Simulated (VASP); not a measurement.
Write the native input for VASP 6.6.1 that does the following.

- Task: single point
- Functional: PBE
- Potentials or basis: VASP PAW PBE potentials, release 64 (Ti_sv)
- Cutoff: 520 eV
- k mesh: 11 × 11 × 11
- Occupations: fermi-dirac, width 0.05 eV
- Spin: no spin polarisation
- Dipole correction: no
- Further INCAR settings: ALGO = Normal; EDIFF = 1e-07; NBANDS = 19

The structure of Ti lies in POSCAR:

```
Ti
1.0
    0.0000000000      2.8395332550      2.8395332550
    2.8395332550      0.0000000000      2.8395332550
    2.8395332550      2.8395332550      0.0000000000
Ti
2
Direct
    0.0000000000      0.0000000000      0.0000000000
    0.2500000000      0.2500000000      0.2500000000
```

One way to write it, as run:

INCAR

```
PREC     = Accurate       # precision mode
ENCUT    = 520            # plane-wave cutoff, eV
EDIFF    = 1E-7           # SCF threshold, eV
ISMEAR   = -1             # smearing method
SIGMA    = 0.05           # smearing width, eV
LREAL    = F              # projectors in reciprocal space
LASPH    = T              # aspherical terms in the spheres
NELM     = 80             # most SCF steps
ALGO     = Normal         # electronic algorithm
ISIF     = 2              # what is computed and relaxed
LWAVE    = F              # write WAVECAR
LCHARG   = F              # write CHGCAR
GGA      = PE             # functional
NBANDS   = 19             # bands
```

KPOINTS

```
regular mesh
0
Gamma
  11 11 11
```

Potentials or basis: VASP PAW PBE potentials, release 64 (Ti_sv).

Launch:

```sh
$ cat potpaw_PBE.64/Ti_sv/POTCAR > POTCAR
$ mpirun -np 1 vasp_std > vasp.out
```

It gave:

* Pressure: 0.0 GPa
* Band gap on the k mesh: zero (band 12 reaches 5.40 eV, above the bottom of band 13 at 5.21 eV)

Wall time 41 s on 1 thread of Intel(R) Xeon(R) Platinum 8488C (Sapphire Rapids), with other jobs on the host, peak memory 0.18 GiB.
